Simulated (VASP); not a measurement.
A run of VASP 6.6.1 is set up as follows.

Contents of INCAR:

```
SYSTEM = BaH2
PREC = Accurate
ENCUT = 520
EDIFF = 1E-6
ISMEAR = -1
SIGMA = 0.02
LREAL = .False.
LASPH = .True.
NELM = 100
ALGO = Normal
ISIF = 2
LWAVE = .False.
LCHARG = .False.
GGA = PE
NBANDS = 13
```

The input KPOINTS:

```
Automatic mesh
0
Gamma
  8 8 8
  0 0 0
```

File POSCAR:

```
BaH2
1.0
    0.0000000000      2.9833722912      3.3015492314
    2.9833722912      0.0000000000      3.3015492314
    2.9833722912      2.9833722912      0.0000000000
Ba H
1 2
Direct
    0.0000000000      0.0000000000      0.0000000000
    0.2500000000      0.2500000000      0.2500000000
    0.7500000000      0.7500000000      0.7500000000
```

Potentials or basis: VASP PAW PBE potentials, release 64 (Ba_sv, H).

Command:

```console
$ cat potpaw_PBE.64/Ba_sv/POTCAR potpaw_PBE.64/H/POTCAR > POTCAR
$ mpirun -np 1 vasp_std > vasp.out
```

(1) What does it give for the pressure?

(2) Estimate the band gap on the k mesh.

Results:

(1) 2.8 GPa.

(2) 0.98 eV (least direct gap 1.68 eV).

Caveat: the cell differs from its parent crystal (epitaxial xy strain -5.8%); the structure was generated, so it needn't be the stable form of BaH2; spin-orbit coupling is left out, which moves the levels of the heavy elements.

Cost: the PBE single point behind this (3 atoms in its input) took 50 s of wall time on one MPI rank of AMD EPYC 9R14 (Zen 4). The host was shared with other jobs, which can slow a run.
